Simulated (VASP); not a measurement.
# HfN (F222) in VASP: a series of runs, part 2 of 2

VASP 6.6.1. Earlier steps stand in the parts before.

### 5 Single point, LDA (strain +0.0375 x Voigt [1, -1, 0, 0, 0, 0])

The input, INCAR:

```
SYSTEM = HfN
PREC = Accurate ; ENCUT = 520
EDIFF = 1E-6 ; ISMEAR = 0
SIGMA = 0.15 ; LREAL = .False.
LASPH = .True. ; NELM = 100
ALGO = Normal ; ISIF = 2
LWAVE = .False. ; LCHARG = .True.
LELF = .True. ; LVHAR = .True.
NBANDS = 14
```

The input, KPOINTS:

```
Automatic mesh
0
Gamma
  16 16 16
  0 0 0
```

The input, POSCAR:

```
HfN
1.0
    0.0000000000      2.3627661750      2.4548220000
    2.5468778250      0.0000000000      2.4548220000
    2.5468778250      2.3627661750      0.0000000000
Hf N
1 1
Direct
    0.0000000000      0.0000000000      0.0000000000
    0.7500000000      0.7500000000      0.7500000000
```

Potentials or basis: VASP PAW LDA potentials, release 64 (Hf_pv, N).

Started as:

```sh
cat potpaw_LDA.64/Hf_pv/POTCAR potpaw_LDA.64/N/POTCAR > POTCAR
mpirun -np 1 vasp_std > vasp.out
```

OUTCAR:

```text
SYSTEM = HfN
   PREC = Accurate
   ENCUT = 520
   EDIFF = 1E-6
   ISMEAR = 0
   LREAL = .False.
   LASPH = .True.
   NELM = 100
   ISIF = 2

 ion  position               nearest neighbor table
   1  0.000  0.000  0.000-   2 2.13   2 2.13   2 2.13   2 2.13
   2  0.750  0.750  0.750-   1 2.13   1 2.13   1 2.13   1 2.13

  LATTYP: Found a face centered orthorhombic cell.
 ALAT       =     4.7255323500
 B/A-ratio  =     1.0389610390
 C/A-ratio  =     1.0779220779

  Lattice vectors:

 A1 = (  -2.5468778250,   0.0000000000,  -2.4548220000)
 A2 = (  -2.5468778250,   2.3627661750,   0.0000000000)
 A3 = (   0.0000000000,   2.3627661750,  -2.4548220000)

Analysis of symmetry for initial positions (statically):
=====================================================================
 Subroutine PRICEL returns:
 Original cell was already a primitive cell.

 Routine SETGRP: Setting up the symmetry group for a
 face centered orthorhombic supercell.

 Subroutine GETGRP returns: Found  4 space group operations
 (whereof  4 operations were pure point group operations)
 out of a pool of  8 trial point group operations.

The static configuration has the point symmetry D_2 .

Analysis of symmetry for dynamics (positions and initial velocities):
=====================================================================
 Subroutine PRICEL returns:
 Original cell was already a primitive cell.

 Routine SETGRP: Setting up the symmetry group for a
 face centered orthorhombic supercell.

 Subroutine GETGRP returns: Found  4 space group operations
 (whereof  4 operations were pure point group operations)
 out of a pool of  8 trial point group operations.

The dynamic configuration has the point symmetry D_2 .

 Subroutine INISYM returns: Found  4 space group operations
 (whereof  4 operations are pure point group operations),
 and found     1 'primitive' translations

----------------------------------------------------------------------------------------

[... 123 lines left out ...]
 non-spin polarized calculation
 Gauss-broadening in eV      SIGMA  =   0.15
  energy-cutoff  :      520.00
  volume of cell :       29.54
 maximum number of plane-waves:       813
 NGX is ok and might be reduce to    28

 number of electron      15.0000000 magnetization

 Free energy of the ion-electron system (eV)
  ---------------------------------------------------
  ext. energy  EPLUGINS =         0.00000000
  ---------------------------------------------------
  free energy    TOTEN  =       -22.98185003 eV

  energy without entropy =      -22.97404305  energy(sigma->0) =      -22.97794654

 E-fermi :   5.5996     XC(G=0): -11.5156

 val. band max:        5.5876174742   @ k =  -0.3750   0.1875   0.2500
 cond. band min:       5.5998432364   @ k =  -0.3125   0.1250   0.2500
 fundamental gap:      0.0122257623
 Fermi energy:         5.5996201043

 k-point     1 :       0.0000    0.0000    0.0000
  band No.  band energies     occupation
      1     -25.3592      2.00000
      2     -25.3511      2.00000
      3     -25.3503      2.00000
      4     -10.3303      2.00000
      5       0.0531      2.00000
      6       0.1676      2.00000
      7       0.2573      2.00000
      8       4.9386      2.00000
      9       7.3049      0.00000
     10       8.1033      0.00000
     11      11.5046      0.00000
     12      12.1142      0.00000
     13      12.6908      0.00000
     14      16.9742      0.00000
[... 377 lines left out ...]
      1     -25.4020      2.00000
      2     -25.3639      2.00000
      3     -25.3581      2.00000
      4     -10.2038      2.00000
      5      -0.0999      2.00000
      6       0.2109      2.00000
      7       0.2935      2.00000
      8       5.4771      1.75196
      9       7.1436      0.00000
     10       7.9573      0.00000
     11      11.6003      0.00000
     12      12.1695      0.00000
     13      12.7173      0.00000
     14      16.9677      0.00000

 [... further k-points ...]

------------------------ aborting loop because EDIFF is reached ----------------------------------------

  FORCE on cell =-STRESS in cart. coord.  units (eV):
  Direction    XX          YY          ZZ          XY          YZ          ZX
  --------------------------------------------------------------------------------------
  -------------------------------------------------------------------------------------
  Total       -2.9432975     -0.8273330     -1.7191392      0.0000000      0.0000000      0.0000000
  in kB     -159.6121276    -44.8654546    -93.2272267      0.0000000      0.0000000      0.0000000
  external PRESSURE =     -99.2349363 kB  Pullay stress =       0.0000000 kB

 VOLUME and BASIS-vectors are now :
 -----------------------------------------------------------------------------
  energy-cutoff  :      520.00
  volume of cell :       29.54
      direct lattice vectors                 reciprocal lattice vectors
     0.000000000  2.362766175  2.454822000    -0.196318801  0.211616370  0.203680756
     2.546877825  0.000000000  2.454822000     0.196318801 -0.211616370  0.203680756
     2.546877825  2.362766175  0.000000000     0.196318801  0.211616370 -0.203680756

 POSITION                                       TOTAL-FORCE (eV/Angst)
 -----------------------------------------------------------------------------------
      0.00000      0.00000      0.00000        -0.000000     -0.000000      0.000000
      3.82032      3.54415      3.68223         0.000000      0.000000      0.000000
 -----------------------------------------------------------------------------------
    total drift:                                0.000000      0.000000      0.000000

  FREE ENERGIE OF THE ION-ELECTRON SYSTEM (eV)
  ---------------------------------------------------
  free  energy   TOTEN  =       -22.9818500253 eV

  energy  without entropy=      -22.9740430546  energy(sigma->0) =      -22.97794654
```

stdout:

```text
POSCAR found type information on POSCAR HfN
 POSCAR found :  2 types and       2 ions
 scaLAPACK will be used
 LDA part: xc-table for (Slater(with rela. corr.)+CA(PZ))
 , standard interpolation
 POSCAR, INCAR and KPOINTS ok, starting setup
 FFT: planning ... GRIDC
 FFT: planning ... GRID_SOFT
 FFT: planning ... GRID
 WAVECAR not read
 entering main loop
```

Run time: 5.2 min. Hardware: 1 thread of Intel Xeon Platinum 8375C at 2.90GHz (Ice Lake), shared host; peak memory 0.36 GiB.

Results:

| Item | Value |
| --- | --- |
| Free energy | -22.9819 eV |
| Pressure | -9.9 GPa |
| Band gap on the k mesh | zero (an odd number of electrons rules out a gap without spin polarisation) |

Stress tensor (GPa, compression positive):
```
-15.96   0.00   0.00
  0.00  -4.49   0.00
  0.00   0.00  -9.32
```

Caveat: the cell differs from its parent crystal (strain +0.0375 x Voigt [1, -1, 0, 0, 0, 0]); the stress differs along the axes, from -16 to -4 GPa; spin-orbit coupling is left out, which moves the levels of the heavy elements; an odd number of electrons without spin polarisation forces a metal; a magnetic or distorted state may lie lower.

### 6 Overview

| cell | gap on the mesh (eV) | pressure (GPa) |
| --- | --- | --- |
| a = 3.344, b = 3.604, c = 3.481 Å, angles 56.3, 63.7, 60.0°, 2 atoms | none | -9.9 |
| a = 3.365, b = 3.582, c = 3.478 Å, angles 56.9, 63.1, 60.0°, 2 atoms | none | -9.9 |
| a = 3.429, b = 3.515, c = 3.473 Å, angles 58.8, 61.2, 60.0°, 2 atoms | none | -9.9 |
| a = 3.407, b = 3.537, c = 3.474 Å, angles 58.1, 61.9, 60.0°, 2 atoms | none | -9.9 |

Alike in all rows: task single point; level LDA; potentials or basis VASP PAW LDA potentials, release 64 (Hf_pv, N); no spin polarisation; k mesh 16 × 16 × 16; cutoff (eV) 520; smearing gaussian 0.15 eV.

Caveats: spin-orbit coupling is left out, which moves the levels of the heavy elements; an odd number of electrons without spin polarisation forces a metal; a magnetic or distorted state may lie lower; the stress differs along the axes, from -22 to -0 GPa (at least some runs); the stress differs along the axes, from -20 to -1 GPa (at least some runs); the stress differs along the axes, from -14 to -6 GPa (at least some runs); the stress differs along the axes, from -16 to -4 GPa (at least some runs).

Total energies depend on the potentials used, so only differences within one code and one set of settings carry meaning.

The gap in the log of VASP goes by the Fermi energy; the results here count the filled bands.